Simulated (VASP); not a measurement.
# MoS2 (P6_3/mmc) in VASP: a series of runs

Runs on MoS2. Level: r2SCAN+D3(BJ). Tasks: single point.

Program: VASP 6.6.1. These are calculated values, not measurements. Logs are shortened: lines on timing, memory, paths and dates and some standing lists are left out, and cuts for length are marked.

### Step 1. The cell of the first run

It takes space group P6_3/mmc (No. 194, hexagonal). The conventional cell has a = 3.074 Å, b = 3.074 Å, c = 11.272 Å, α = 90.00°, β = 90.00°, γ = 120.00°. Mo (site symmetry -6m2) has 6 S at 2.36 Å and 6 Mo at 3.07 Å within 3.1 Å. S (site symmetry 3m) has 3 Mo at 2.36 Å and 10 S at 3.07 to 3.12 Å within 3.2 Å.

### Step 2. Single point, r2SCAN+D3(BJ)

POSCAR

```
MoS2
1.0
    3.0735493679      0.0000000000      0.0000000000
   -1.5367746840      2.6617718324      0.0000000000
    0.0000000000      0.0000000000     11.2716253179
Mo S
2 4
Direct
    0.3333333333      0.6666666667      0.2500000000
    0.6666666667      0.3333333333      0.7500000000
    0.3333333333      0.6666666667      0.6116900218
    0.6666666667      0.3333333333      0.1116900218
    0.3333333333      0.6666666667      0.8883099782
    0.6666666667      0.3333333333      0.3883099782
```

INCAR.step1

```
SYSTEM = MoS2
  PREC = Accurate
  ENCUT = 520
  ISMEAR = 0
  SIGMA = 0.1
  LREAL = .False.
  LASPH = .True.
  NELM = 80
  NBANDS = 35
  GGA = PE
  ALGO = Normal
  EDIFF = 1E-4
  LWAVE = .True.
  LCHARG = .False.
```

INCAR.step2

```
SYSTEM = MoS2
  PREC = Accurate
  ENCUT = 520
  EDIFF = 1E-6
  ISMEAR = 0
  SIGMA = 0.1
  LREAL = .False.
  LASPH = .True.
  NELM = 80
  ALGO = Normal
  ISIF = 2
  LWAVE = .False.
  LCHARG = .False.
  METAGGA = R2SCAN
  LMIXTAU = .True.
  IVDW = 12
  VDW_S6 = 1.0
  VDW_S8 = 0.78981345
  VDW_A1 = 0.49484001
  VDW_A2 = 5.73083694
  NBANDS = 35
  ISTART = 1
```

KPOINTS

```
Automatic mesh
0
Gamma
  9 9 2
  0 0 0
```

Potentials or basis: VASP PAW PBE potentials, release 64 (Mo_sv, S).

Command:

```
> cat potpaw_PBE.64/Mo_sv/POTCAR potpaw_PBE.64/S/POTCAR > POTCAR
> cp INCAR.step1 INCAR
> mpirun -np 1 vasp_std > vasp.out
> cp INCAR.step2 INCAR
> mpirun -np 1 vasp_std > vasp.out
```

OUTCAR:

```text
SYSTEM = MoS2
   PREC = Accurate
   ENCUT = 520
   EDIFF = 1E-6
   ISMEAR = 0
   LREAL = .False.
   LASPH = .True.
   NELM = 80
   ISIF = 2
   METAGGA = R2SCAN
   IVDW = 12
   ISTART = 1
 IVDW          = 12

 ion  position               nearest neighbor table
   1  0.333  0.667  0.250-   4 2.36   6 2.36   4 2.36   6 2.36   4 2.36   6 2.36
   2  0.667  0.333  0.750-   3 2.36   5 2.36   3 2.36   5 2.36   3 2.36   5 2.36
   3  0.333  0.667  0.612-   2 2.36   2 2.36   2 2.36
   4  0.667  0.333  0.112-   1 2.36   1 2.36   1 2.36
   5  0.333  0.667  0.888-   2 2.36   2 2.36   2 2.36
   6  0.667  0.333  0.388-   1 2.36   1 2.36   1 2.36

  LATTYP: Found a hexagonal cell.
 ALAT       =     3.0735493679
 C/A-ratio  =     3.6672992585

  Lattice vectors:

 A1 = (   3.0735493679,   0.0000000000,   0.0000000000)
 A2 = (  -1.5367746840,   2.6617718324,   0.0000000000)
 A3 = (   0.0000000000,   0.0000000000,  11.2716253179)

Analysis of symmetry for initial positions (statically):
=====================================================================
 Subroutine PRICEL returns:
 Original cell was already a primitive cell.

 Routine SETGRP: Setting up the symmetry group for a
 hexagonal supercell.

 Subroutine GETGRP returns: Found 24 space group operations
 (whereof 12 operations were pure point group operations)
 out of a pool of 24 trial point group operations.

The static configuration has the point symmetry D_3d.
 The point group associated with its full space group is D_6h.

Analysis of symmetry for dynamics (positions and initial velocities):
=====================================================================
 Subroutine PRICEL returns:
 Original cell was already a primitive cell.

 Routine SETGRP: Setting up the symmetry group for a
 hexagonal supercell.

 Subroutine GETGRP returns: Found 24 space group operations
 (whereof 12 operations were pure point group operations)
 out of a pool of 24 trial point group operations.

The dynamic configuration has the point symmetry D_3d.
 The point group associated with its full space group is D_6h.

 Subroutine INISYM returns: Found 24 space group operations
 (whereof 12 operations are pure point group operations),
 and found     1 'primitive' translations

----------------------------------------------------------------------------------------

                                     Primitive cell

  volume of cell :      92.2141

  direct lattice vectors                    reciprocal lattice vectors
     3.073549368  0.000000000  0.000000000     0.325356739  0.187844801  0.000000000
    -1.536774684  2.661771832  0.000000000     0.000000000  0.375689602  0.000000000
     0.000000000  0.000000000 11.271625318     0.000000000  0.000000000  0.088718350

  length of vectors
     3.073549368  3.073549368 11.271625318     0.375689602  0.375689602  0.088718350

  position of ions in fractional coordinates (direct lattice)
     0.333333333  0.666666667  0.250000000
     0.666666667  0.333333333  0.750000000
     0.333333333  0.666666667  0.611690022
     0.666666667  0.333333333  0.111690022
     0.333333333  0.666666667  0.888309978
     0.666666667  0.333333333  0.388309978

  ion indices of the primitive-cell ions
   primitive index   ion index
                 1           1
                 2           2
                 3           3
                 4           4
                 5           5
                 6           6

----------------------------------------------------------------------------------------

 KPOINTS: Automatic mesh

Automatic generation of k-mesh.
 Grid dimensions read from file:
 generate k-points for:    9    9    2

 Generating k-lattice:

  Cartesian coordinates                     Fractional coordinates (reciprocal lattice)
     0.036150749  0.020871645  0.000000000     0.111111111  0.000000000  0.000000000
     0.000000000  0.041743289  0.000000000     0.000000000  0.111111111  0.000000000
     0.000000000  0.000000000  0.044359175     0.000000000  0.000000000  0.500000000

  Length of vectors
     0.041743289  0.041743289  0.044359175

  Shift w.r.t. Gamma in fractional coordinates (k-lattice)
     0.000000000  0.000000000  0.000000000

 Subroutine IBZKPT returns following result:
 ===========================================

 Found     24 irreducible k-points:

 Following reciprocal coordinates:
            Coordinates               Weight
  0.000000  0.000000  0.000000      1.000000
  0.111111  0.000000  0.000000      6.000000
  0.222222  0.000000  0.000000      6.000000
  0.333333 -0.000000  0.000000      6.000000
  0.444444  0.000000  0.000000      6.000000
  0.111111  0.111111  0.000000      6.000000
[... 16 lines left out ...]
  0.333333  0.222222  0.500000     12.000000
  0.333333  0.333333  0.500000      2.000000
   k-points           NKPTS =     24   k-points in BZ     NKDIM =     24   number of bands    NBANDS=     35
   number of dos      NEDOS =    301   number of ions     NIONS =      6
   total plane-waves  NPLWV =  48384
   dimension x,y,z NGX =    24 NGY =   24 NGZ =   84
   dimension x,y,z NGXF=    48 NGYF=   48 NGZF=  168
   ions per type =               2   4
   NGX,Y,Z   is equivalent  to a cutoff of  12.98, 12.98, 12.39 a.u.
   NGXF,Y,Z  is equivalent  to a cutoff of  25.96, 25.96, 24.78 a.u.
 SYSTEM =  MoS2
   PREC   = accura    normal or accurate (medium, high low for compatibility)
   ISTART =      1    job   : 0-new  1-cont  2-samecut
   ICHARG =      0    charge: 1-file 2-atom 10-const
   ISPIN  =      1    spin polarized calculation?
   LNONCOLLINEAR =      F non collinear calculations
   LSORBIT =      F    spin-orbit coupling
   LASPH  =      T    aspherical Exc in radial PAW
   ENCUT  =  520.0 eV  38.22 Ry    6.18 a.u.   5.71  5.71 20.96*2*pi/ulx,y,z
   NELM   =     80;   NELMIN=  2; NELMDL=  0     # of ELM steps
   EDIFF  = 0.1E-05   stopping-criterion for ELM
   LREAL  =      F    real-space projection
[... 7 lines left out ...]
   TEBEG  =    0.0;   TEEND  =   0.0 temperature during run
   PSTRESS=    0.0 pullay stress
   NELECT =      52.0000    total number of electrons
   NUPDOWN=      -1.0000    fix difference up-down
   EMIN   =  10.00;   EMAX   =-10.00  energy-range for DOS
   EFERMI =   0.00;   METHOD = LEGACY
   ISMEAR =     0;   SIGMA  =   0.10  broadening in eV -4-tet -1-fermi 0-gaus
   EFERMI_NEDOS =   21; number of points for ismear=-14 and -15
   IALGO  =     38    algorithm
   IMIX   =      4    mixing-type and parameters
     AMIX     =   0.40;   BMIX     =  1.00
     AMIX_MAG =   1.60;   BMIX_MAG =  1.00
  volume/ion in A,a.u.               =      15.37       103.72
  Fermi-wavevector in a.u.,A,eV,Ry     =   1.352519  2.555891 24.889247  1.829308
  Thomas-Fermi vector in A             =   2.479851
   LORBIT       =      0    0 simple, 1 ext, 2 COOP (PROOUT), +10 PAW based schemes
   METAGGA = R2SCAN    functional components
   LHFCALC =     F    Hartree Fock is set to
   AEXX    =    0.0000 exact exchange contribution
   IVDW    =    12    specifies the selected vdW correction
   LEPSILON=     F    determine dielectric tensor
   LRPA    =     F    only Hartree local field effects (RPA)
 non-spin polarized calculation
 Gauss-broadening in eV      SIGMA  =   0.10
  energy-cutoff  :      520.00
  volume of cell :       92.21
 maximum number of plane-waves:      2498
 NGX is ok and might be reduce to    24

 number of electron      52.0000004 magnetization

 Free energy of the ion-electron system (eV)
  ---------------------------------------------------
  ext. energy  EPLUGINS =         0.00000000
  ---------------------------------------------------
  free energy    TOTEN  =       -89.31858535 eV

  energy without entropy =      -89.31858316  energy(sigma->0) =      -89.31858425

 E-fermi :  10.0990     XC(G=0): -12.4889

 val. band max:        9.8574087053   @ k =   0.0000   0.0000   0.0000
 cond. band min:      10.3849359013   @ k =   0.2222   0.1111   0.0000
 fundamental gap:      0.5275271960
 Fermi energy:        10.0990337726

 k-point     1 :       0.0000    0.0000    0.0000
  band No.  band energies     occupation
      1     -53.9043      2.00000
      2     -53.9043      2.00000
      3     -27.4099      2.00000
      4     -27.4092      2.00000
      5     -27.0561      2.00000
      6     -27.0561      2.00000
[... 27 lines left out ...]
     34      12.4157      0.00000
     35      16.0367      0.00000

 k-point     2 :       0.1111    0.0000    0.0000
  band No.  band energies     occupation
      1     -53.8966      2.00000
      2     -53.8966      2.00000
      3     -27.3955      2.00000
      4     -27.3949      2.00000
      5     -27.1255      2.00000
      6     -27.1255      2.00000
[... 27 lines left out ...]
     34      12.3921      0.00000
     35      16.9574      0.00000

 k-point     3 :       0.2222    0.0000    0.0000
  band No.  band energies     occupation
      1     -53.8770      2.00000
      2     -53.8770      2.00000
      3     -27.3590      2.00000
      4     -27.3585      2.00000
      5     -27.2983      2.00000
      6     -27.2983      2.00000
[... 27 lines left out ...]
     34      13.1904      0.00000
     35      17.6358      0.00000

 k-point     4 :       0.3333   -0.0000    0.0000
  band No.  band energies     occupation
      1     -53.8546      2.00000
      2     -53.8546      2.00000
      3     -27.4898      2.00000
      4     -27.4898      2.00000
      5     -27.3171      2.00000
      6     -27.3168      2.00000
[... 27 lines left out ...]
     34      13.8121      0.00000
     35      16.5551      0.00000

 k-point     5 :       0.4444    0.0000    0.0000
  band No.  band energies     occupation
      1     -53.8400      2.00000
      2     -53.8399      2.00000
      3     -27.6121      2.00000
      4     -27.6121      2.00000
      5     -27.2896      2.00000
      6     -27.2894      2.00000
[... 638 lines left out ...]
 k-point    22 :       0.2222    0.2222    0.5000
  band No.  band energies     occupation
      1     -53.8448      2.00000
      2     -53.8448      2.00000
      3     -27.5000      2.00000
      4     -27.5000      2.00000
      5     -27.2986      2.00000
      6     -27.2986      2.00000
[... 27 lines left out ...]
     34      14.0721      0.00000
     35      17.2810      0.00000

 k-point    23 :       0.3333    0.2222    0.5000
  band No.  band energies     occupation
      1     -53.8335      2.00000
      2     -53.8335      2.00000
      3     -27.5439      2.00000
      4     -27.5439      2.00000
      5     -27.3235      2.00000
      6     -27.3235      2.00000
[... 27 lines left out ...]
     34      14.2386      0.00000
     35      16.9007      0.00000

 k-point    24 :       0.3333    0.3333    0.5000
  band No.  band energies     occupation
      1     -53.8296      2.00000
      2     -53.8296      2.00000
      3     -27.4870      2.00000
      4     -27.4870      2.00000
      5     -27.4225      2.00000
      6     -27.4225      2.00000
[... 27 lines left out ...]
     34      14.4134      0.00000
     35      17.0022      0.00000

------------------------ aborting loop because EDIFF is reached ----------------------------------------

 Edisp (eV)   -1.41081

 E8    (eV) :    -0.4417

  FORCE on cell =-STRESS in cart. coord.  units (eV):
  Direction    XX          YY          ZZ          XY          YZ          ZX
  --------------------------------------------------------------------------------------
  -------------------------------------------------------------------------------------
  Total       7.94833     7.94833     7.89333    -0.00000     0.00000     0.00000
  in kB     138.09852   138.09852   137.14293    -0.00000     0.00000     0.00000
  external pressure =      137.78 kB  Pullay stress =        0.00 kB

 VOLUME and BASIS-vectors are now :
 -----------------------------------------------------------------------------
  energy-cutoff  :      520.00
  volume of cell :       92.21
      direct lattice vectors                 reciprocal lattice vectors
     3.073549368  0.000000000  0.000000000     0.325356739  0.187844801  0.000000000
    -1.536774684  2.661771832  0.000000000     0.000000000  0.375689602  0.000000000
     0.000000000  0.000000000 11.271625318     0.000000000  0.000000000  0.088718350

 POSITION                                       TOTAL-FORCE (eV/Angst)
 -----------------------------------------------------------------------------------
     -0.00000      1.77451      2.81791         0.000000     -0.000000      0.000000
      1.53677      0.88726      8.45372         0.000000      0.000000      0.000000
     -0.00000      1.77451      6.89474        -0.000000     -0.000000     -0.003631
      1.53677      0.88726      1.25893         0.000000      0.000000     -0.003631
     -0.00000      1.77451     10.01270        -0.000000     -0.000000      0.003631
      1.53677      0.88726      4.37688         0.000000      0.000000      0.003631
 -----------------------------------------------------------------------------------
    total drift:                                0.000000     -0.000000      0.000000

  FREE ENERGIE OF THE ION-ELECTRON SYSTEM (eV)
  ---------------------------------------------------
  free  energy   TOTEN  =       -90.7293998408 eV

  energy  without entropy=      -90.7293976470  energy(sigma->0) =      -90.72939874
```

Wall time 6.2 min (1 thread of Oxide Virtual Turin-like, shared host); peak memory 0.22 GiB.

Results:

```yaml
Free_energy: -90.7294 eV
Pressure: 13.8 GPa
Largest_force: 0.004 eV/Å
Band_gap_on_the_k_mesh: 0.53 eV (least direct gap 1.96 eV)
Dispersion_energy_per_atom: -0.235 eV
```

Forces in eV/Å, atoms in the order of the input:
```
Mo   0.000  0.000  0.000
Mo   0.000  0.000  0.000
S    0.000  0.000 -0.004
S    0.000  0.000 -0.004
S    0.000  0.000  0.004
S    0.000  0.000  0.004
```

Stress tensor (GPa, compression positive):
```
13.81  0.00  0.00
 0.00 13.81  0.00
 0.00  0.00 13.71
```

Levels at points of the mesh, in eV from the valence-band top:
```
           k point  band 23  band 24  band 25  band 26  band 27  band 28  band 29  band 30
(0.00, 0.00, 0.00)    -2.56    -1.92    -0.86     0.00     2.02     2.02     2.03     2.03
(0.00, 0.00, 0.50)    -2.64    -2.64    -0.25    -0.25     2.00     2.00     2.00     2.00
```

Caveat: the cell stands under pressure; the PAW data sets were made with another functional, which shifts forces and pressure a little. A k mesh can miss the band edges.

[end of part 1 of 2]
